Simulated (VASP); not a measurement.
# ZrB2 (P6/mmm) in VASP: further runs

The runs below take ZrB2 through single point, with r2SCAN.

Everything below comes from runs of VASP 6.6.1. Logs are shortened: lines on timing, memory, paths and dates and some standing lists are left out, and cuts for length are marked.

## Step 1: The cell of the first run

It takes space group P6/mmm (No. 191, hexagonal). Conventional cell: a = 3.147 Å, b = 3.147 Å, c = 3.528 Å, α = 90.00°, β = 90.00°, γ = 120.00°. Zr (site symmetry 6/mmm) has 12 B at 2.53 Å and 6 Zr at 3.15 Å within 3.3 Å. Within 2.4 Å of B (site symmetry -6m2) lie 3 B at 1.82 Å.

## Step 2: Single point, r2SCAN

The input, POSCAR:

```
ZrB2
1.0
    3.1468147428      0.0000000000      0.0000000000
   -1.5734073714      2.7252215083      0.0000000000
    0.0000000000      0.0000000000      3.5280980390
Zr B
1 2
Direct
    0.0000000000      0.0000000000      0.0000000000
    0.6666666667      0.3333333333      0.5000000000
    0.3333333333      0.6666666667      0.5000000000
```

The input, INCAR.step1:

```
SYSTEM = ZrB2
PREC = Accurate
ENCUT = 520
ISMEAR = -1
SIGMA = 0.05
LREAL = .False.
LASPH = .True.
NELM = 100
NBANDS = 16
GGA = PE
ALGO = Normal
EDIFF = 1E-4
LWAVE = .True.
LCHARG = .False.
```

The input, INCAR.step2:

```
SYSTEM = ZrB2
PREC = Accurate
ENCUT = 520
EDIFF = 1E-7
ISMEAR = -1
SIGMA = 0.05
LREAL = .False.
LASPH = .True.
NELM = 100
ALGO = Normal
ISIF = 2
LWAVE = .False.
LCHARG = .False.
METAGGA = R2SCAN
LMIXTAU = .True.
NBANDS = 16
ISTART = 1
```

The input, KPOINTS:

```
regular mesh
0
Gamma
  10 10 8
  0 0 0
```

Potentials or basis: VASP PAW PBE potentials, release 64 (Zr_sv, B).

Command:

```sh
cat potpaw_PBE.64/Zr_sv/POTCAR potpaw_PBE.64/B/POTCAR > POTCAR
cp INCAR.step1 INCAR
mpirun -np 1 vasp_std > vasp.out
cp INCAR.step2 INCAR
mpirun -np 1 vasp_std > vasp.out
```

OUTCAR:

```text
SYSTEM = ZrB2
   PREC = Accurate
   ENCUT = 520
   EDIFF = 1E-7
   ISMEAR = -1
   LREAL = .False.
   LASPH = .True.
   NELM = 100
   ISIF = 2
   METAGGA = R2SCAN
   ISTART = 1

 ion  position               nearest neighbor table
   1  0.000  0.000  0.000-   2 2.53   3 2.53   2 2.53   3 2.53   2 2.53   2 2.53   3 2.53   3 2.53
                             2 2.53   2 2.53   3 2.53   3 2.53
   2  0.667  0.333  0.500-   3 1.82   3 1.82   3 1.82   1 2.53   1 2.53   1 2.53   1 2.53   1 2.53
                             1 2.53
   3  0.333  0.667  0.500-   2 1.82   2 1.82   2 1.82   1 2.53   1 2.53   1 2.53   1 2.53   1 2.53
                             1 2.53

  LATTYP: Found a hexagonal cell.
 ALAT       =     3.1468147428
 C/A-ratio  =     1.1211648373

  Lattice vectors:

 A1 = (   3.1468147428,   0.0000000000,   0.0000000000)
 A2 = (  -1.5734073714,   2.7252215083,   0.0000000000)
 A3 = (   0.0000000000,   0.0000000000,   3.5280980390)

Analysis of symmetry for initial positions (statically):
=====================================================================
 Subroutine PRICEL returns:
 Original cell was already a primitive cell.

 Routine SETGRP: Setting up the symmetry group for a
 hexagonal supercell.

 Subroutine GETGRP returns: Found 24 space group operations
 (whereof 24 operations were pure point group operations)
 out of a pool of 24 trial point group operations.

The static configuration has the point symmetry D_6h.

Analysis of symmetry for dynamics (positions and initial velocities):
=====================================================================
 Subroutine PRICEL returns:
 Original cell was already a primitive cell.

 Routine SETGRP: Setting up the symmetry group for a
 hexagonal supercell.

 Subroutine GETGRP returns: Found 24 space group operations
 (whereof 24 operations were pure point group operations)
 out of a pool of 24 trial point group operations.

The dynamic configuration has the point symmetry D_6h.

 Subroutine INISYM returns: Found 24 space group operations
 (whereof 24 operations are pure point group operations),
 and found     1 'primitive' translations

----------------------------------------------------------------------------------------

                                     Primitive cell

  volume of cell :      30.2561

  direct lattice vectors                    reciprocal lattice vectors
     3.146814743  0.000000000  0.000000000     0.317781656  0.183471325  0.000000000
    -1.573407371  2.725221508  0.000000000     0.000000000  0.366942649  0.000000000
     0.000000000  0.000000000  3.528098039     0.000000000  0.000000000  0.283438836

  length of vectors
     3.146814743  3.146814743  3.528098039     0.366942649  0.366942649  0.283438836

  position of ions in fractional coordinates (direct lattice)
     0.000000000  0.000000000  0.000000000
     0.666666667  0.333333333  0.500000000
     0.333333333  0.666666667  0.500000000

  ion indices of the primitive-cell ions
   primitive index   ion index
                 1           1
                 2           2
                 3           3

----------------------------------------------------------------------------------------

 KPOINTS: regular mesh

Automatic generation of k-mesh.
 Grid dimensions read from file:
 generate k-points for:   10   10    8

 Generating k-lattice:

  Cartesian coordinates                     Fractional coordinates (reciprocal lattice)
     0.031778166  0.018347132  0.000000000     0.100000000  0.000000000  0.000000000
     0.000000000  0.036694265  0.000000000     0.000000000  0.100000000  0.000000000
     0.000000000  0.000000000  0.035429854     0.000000000  0.000000000  0.125000000

  Length of vectors
     0.036694265  0.036694265  0.035429854

  Shift w.r.t. Gamma in fractional coordinates (k-lattice)
     0.000000000  0.000000000  0.000000000

 Subroutine IBZKPT returns following result:
 ===========================================

 Found     70 irreducible k-points:

 Following reciprocal coordinates:
            Coordinates               Weight
  0.000000  0.000000  0.000000      1.000000
  0.100000  0.000000  0.000000      6.000000
  0.200000  0.000000  0.000000      6.000000
  0.300000 -0.000000  0.000000      6.000000
  0.400000 -0.000000  0.000000      6.000000
  0.500000  0.000000  0.000000      3.000000
[... 16 lines left out ...]
  0.300000  0.100000  0.125000     24.000000
  0.400000  0.100000  0.125000     24.000000
 [... further k-points ...]
   k-points           NKPTS =     70   k-points in BZ     NKDIM =     70   number of bands    NBANDS=     16
   number of dos      NEDOS =    301   number of ions     NIONS =      3
   total plane-waves  NPLWV =  16128
   dimension x,y,z NGX =    24 NGY =   24 NGZ =   28
   dimension x,y,z NGXF=    48 NGYF=   48 NGZF=   56
   ions per type =               1   2
   NGX,Y,Z   is equivalent  to a cutoff of  12.68, 12.68, 13.19 a.u.
   NGXF,Y,Z  is equivalent  to a cutoff of  25.36, 25.36, 26.39 a.u.
 SYSTEM =  ZrB2
   PREC   = accura    normal or accurate (medium, high low for compatibility)
   ISTART =      1    job   : 0-new  1-cont  2-samecut
   ICHARG =      0    charge: 1-file 2-atom 10-const
   ISPIN  =      1    spin polarized calculation?
   LNONCOLLINEAR =      F non collinear calculations
   LSORBIT =      F    spin-orbit coupling
   LASPH  =      T    aspherical Exc in radial PAW
   ENCUT  =  520.0 eV  38.22 Ry    6.18 a.u.   5.85  5.85  6.56*2*pi/ulx,y,z
   NELM   =    100;   NELMIN=  2; NELMDL=  0     # of ELM steps
   EDIFF  = 0.1E-06   stopping-criterion for ELM
   LREAL  =      F    real-space projection
   EDIFFG = 0.1E-05   stopping-criterion for IOM
   NSW    =      0    number of steps for IOM
   IBRION =     -1    ionic relax: 0-MD 1-quasi-New 2-CG
   NFREE  =      0    steps in history (QN), initial steepest desc. (CG)
   ISIF   =      2    stress and relaxation
   ISYM   =      2    0-nonsym 1-usesym 2-fastsym
   POTIM  = 0.5000    time-step for ionic-motion
   TEBEG  =    0.0;   TEEND  =   0.0 temperature during run
   PSTRESS=    0.0 pullay stress
   NELECT =      18.0000    total number of electrons
   NUPDOWN=      -1.0000    fix difference up-down
   EMIN   =  10.00;   EMAX   =-10.00  energy-range for DOS
   EFERMI =   0.00;   METHOD = LEGACY
   ISMEAR =    -1;   SIGMA  =   0.05  broadening in eV -4-tet -1-fermi 0-gaus
   EFERMI_NEDOS =   21; number of points for ismear=-14 and -15
   IALGO  =     38    algorithm
   IMIX   =      4    mixing-type and parameters
     AMIX     =   0.40;   BMIX     =  1.00
     AMIX_MAG =   1.60;   BMIX_MAG =  1.00
  volume/ion in A,a.u.               =      10.09        68.06
  Fermi-wavevector in a.u.,A,eV,Ry     =   1.376875  2.601916 25.793711  1.895784
  Thomas-Fermi vector in A             =   2.502080
   LORBIT       =      0    0 simple, 1 ext, 2 COOP (PROOUT), +10 PAW based schemes
   METAGGA = R2SCAN    functional components
   LHFCALC =     F    Hartree Fock is set to
   AEXX    =    0.0000 exact exchange contribution
   IVDW    =     0    specifies the selected vdW correction
   LEPSILON=     F    determine dielectric tensor
   LRPA    =     F    only Hartree local field effects (RPA)
 non-spin polarized calculation
  energy-cutoff  :      520.00
  volume of cell :       30.26
 maximum number of plane-waves:       836
 NGX is ok and might be reduce to    24

 number of electron      17.9999999 magnetization

 Free energy of the ion-electron system (eV)
  ---------------------------------------------------
  ext. energy  EPLUGINS =         0.00000000
  ---------------------------------------------------
  free energy    TOTEN  =       -40.62528956 eV

  energy without entropy =      -40.62264983  energy(sigma->0) =      -40.62396970

 E-fermi :  10.7446     XC(G=0): -13.4589

 val. band max:       10.7209707079   @ k =   0.2000   0.2000   0.1250
 cond. band min:      10.8965568724   @ k =   0.0000   0.0000   0.2500
 fundamental gap:      0.1755861645
 Fermi energy:        10.7446023821

 k-point     1 :       0.0000    0.0000    0.0000
  band No.  band energies     occupation
      1     -39.5428      2.00000
      2     -17.0467      2.00000
      3     -16.4408      2.00000
      4     -16.4408      2.00000
      5      -2.9012      2.00000
      6       8.0463      2.00000
[... 8 lines left out ...]
     15      16.2778      0.00000
     16      16.2778      0.00000

 k-point     2 :       0.1000    0.0000    0.0000
  band No.  band energies     occupation
      1     -39.5299      2.00000
      2     -17.0278      2.00000
      3     -16.5495      2.00000
      4     -16.4639      2.00000
      5      -2.6857      2.00000
      6       7.4112      2.00000
[... 8 lines left out ...]
     15      17.0299      0.00000
     16      17.5732      0.00000

 k-point     3 :       0.2000    0.0000    0.0000
  band No.  band energies     occupation
      1     -39.4961      2.00000
      2     -16.9780      2.00000
      3     -16.8251      2.00000
      4     -16.5238      2.00000
      5      -2.0745      2.00000
      6       6.0234      2.00000
[... 8 lines left out ...]
     15      18.1168      0.00000
     16      18.9971      0.00000

 k-point     4 :       0.3000   -0.0000    0.0000
  band No.  band energies     occupation
      1     -39.4539      2.00000
      2     -17.1499      2.00000
      3     -16.9156      2.00000
      4     -16.5968      2.00000
      5      -1.1456      2.00000
      6       4.4503      2.00000
[... 8 lines left out ...]
     15      19.1542      0.00000
     16      21.4895      0.00000
[... 324 lines left out ...]
 k-point    22 :       0.2000    0.1000    0.1250
  band No.  band energies     occupation
      1     -39.4656      2.00000
      2     -17.0152      2.00000
      3     -16.9809      2.00000
      4     -16.5945      2.00000
      5      -1.3479      2.00000
      6       5.1750      2.00000
[... 8 lines left out ...]
     15      18.6178      0.00000
     16      20.0441      0.00000

 k-point    23 :       0.3000    0.1000    0.1250
  band No.  band energies     occupation
      1     -39.4273      2.00000
      2     -17.2721      2.00000
      3     -16.9296      2.00000
      4     -16.6797      2.00000
      5      -0.3657      2.00000
      6       3.6480      2.00000
[... 8 lines left out ...]
     15      18.8527      0.00000
     16      21.9016      0.00000

 k-point    24 :       0.4000    0.1000    0.1250
  band No.  band energies     occupation
      1     -39.4034      2.00000
      2     -17.4312      2.00000
      3     -16.8921      2.00000
      4     -16.7317      2.00000
      5       0.8163      2.00000
      6       2.1806      2.00000
[... 8 lines left out ...]
     15      19.6843      0.00000
     16      21.5908      0.00000

 [... further k-points ...]
[... 5 lines left out ...]
  --------------------------------------------------------------------------------------
  -------------------------------------------------------------------------------------
  Total        0.9564780      0.9564780      0.9650402      0.0000000      0.0000000      0.0000000
  in kB       50.6491222     50.6491222     51.1025262      0.0000000      0.0000000      0.0000000
  external PRESSURE =      50.8002569 kB  Pullay stress =       0.0000000 kB

 VOLUME and BASIS-vectors are now :
 -----------------------------------------------------------------------------
  energy-cutoff  :      520.00
  volume of cell :       30.26
      direct lattice vectors                 reciprocal lattice vectors
     3.146814743  0.000000000  0.000000000     0.317781656  0.183471325  0.000000000
    -1.573407371  2.725221508  0.000000000     0.000000000  0.366942649  0.000000000
     0.000000000  0.000000000  3.528098039     0.000000000  0.000000000  0.283438836

 POSITION                                       TOTAL-FORCE (eV/Angst)
 -----------------------------------------------------------------------------------
      0.00000      0.00000      0.00000        -0.000000      0.000000     -0.000000
      1.57341      0.90841      1.76405         0.000000     -0.000000     -0.000000
     -0.00000      1.81681      1.76405        -0.000000      0.000000      0.000000
 -----------------------------------------------------------------------------------
    total drift:                               -0.000000      0.000000     -0.000000

  FREE ENERGIE OF THE ION-ELECTRON SYSTEM (eV)
  ---------------------------------------------------
  free  energy   TOTEN  =       -40.6252895581 eV

  energy  without entropy=      -40.6226498323  energy(sigma->0) =      -40.62396970
```

It took 2.7 min on 1 thread of Intel Xeon Platinum 8375C at 2.90GHz (Ice Lake), shared host; peak memory 0.17 GiB.

What came out:

- Free energy: -40.6253 eV
- Pressure: 5.1 GPa
- Band gap on the k mesh: zero (bands 9 and 10 overlap by 0.94 eV)

Levels at points of the mesh, in eV from the Fermi level:
| k point | band 5 | band 6 | band 7 | band 8 | band 9 | band 10 | band 11 | band 12 | band 13 | band 14 |
| --- | --- | --- | --- | --- | --- | --- | --- | --- | --- | --- |
| (0.00, 0.00, 0.00) | -13.65 | -2.70 | -2.70 | -2.65 | -2.57 | 3.77 | 3.77 | 4.55 | 4.55 | 5.20 |
| (0.50, 0.00, 0.00) | -9.54 | -9.16 | -4.16 | -3.23 | -2.76 | 2.38 | 2.57 | 5.37 | 5.44 | 6.90 |
| (0.00, 0.00, 0.50) | -11.53 | -7.39 | -0.95 | -0.95 | 0.50 | 0.50 | 0.94 | 0.94 | 2.00 | 5.45 |
| (0.50, 0.00, 0.50) | -10.66 | -7.51 | -4.85 | -4.37 | -2.15 | 4.07 | 4.40 | 5.74 | 6.66 | 6.99 |

Caveat: the cell stands under pressure; the PAW data sets were made with another functional, which shifts forces and pressure a little.

## Step 3: Single point, r2SCAN

This run uses another cell than the first one, of 10.20 Å³/atom.

The input, POSCAR:

```
ZrB2
1.0
    3.1581464886      0.0000000000      0.0000000000
   -1.5790732443      2.7350350880      0.0000000000
    0.0000000000      0.0000000000      3.5438324703
Zr B
1 2
Direct
    0.0000000000      0.0000000000      0.0000000000
    0.6666666667      0.3333333333      0.5000000000
    0.3333333333      0.6666666667      0.5000000000
```

The input, INCAR.step1:

```
SYSTEM = ZrB2
PREC = Accurate ; ENCUT = 520
ISMEAR = -1 ; SIGMA = 0.05
LREAL = .FALSE. ; LASPH = .TRUE.
NELM = 80 ; NBANDS = 16
GGA = PE ; ALGO = Normal
EDIFF = 1E-4 ; LWAVE = .TRUE.
LCHARG = .FALSE.
```

The input, INCAR.step2:

```
SYSTEM = ZrB2
PREC = Accurate ; ENCUT = 520
EDIFF = 1E-6 ; ISMEAR = -1
SIGMA = 0.05 ; LREAL = .FALSE.
LASPH = .TRUE. ; NELM = 80
ALGO = Normal ; ISIF = 2
LWAVE = .FALSE. ; LCHARG = .FALSE.
METAGGA = R2SCAN ; LMIXTAU = .TRUE.
NBANDS = 16 ; ISTART = 1
```

The input, KPOINTS:

```
Automatic mesh
0
G
  10 10 8
  0 0 0
```

Potentials or basis: VASP PAW PBE potentials, release 64 (Zr_sv, B).

Command:

```sh
cat potpaw_PBE.64/Zr_sv/POTCAR potpaw_PBE.64/B/POTCAR > POTCAR
cp INCAR.step1 INCAR
mpirun -np 1 vasp_std > vasp.out
cp INCAR.step2 INCAR
mpirun -np 1 vasp_std > vasp.out
```

It took 1.9 min on 1 thread of Intel Xeon Platinum 8375C at 2.90GHz (Ice Lake), shared host; peak memory 0.17 GiB.

The run converged. Its results:

* Free energy: -40.6334 eV
* Pressure: 2.1 GPa
* Band gap on the k mesh: zero (bands 9 and 10 overlap by 0.94 eV)

Levels at points of the mesh, in eV from the Fermi level:
```
           k point  band 7  band 8  band 9  band 10  band 11  band 12
(0.00, 0.00, 0.00)   -2.67   -2.63   -2.59     3.71     3.71     4.47
(0.50, 0.00, 0.00)   -4.13   -3.21   -2.73     2.35     2.53     5.29
(0.00, 0.00, 0.50)   -0.95   -0.95    0.50     0.50     0.93     0.93
(0.50, 0.00, 0.50)   -4.80   -4.33   -2.18     4.00     4.34     5.66
```

Caveat: the PAW data sets were made with another functional, which shifts forces and pressure a little.

The gap in the log of VASP goes by the Fermi energy; the results here count the filled bands.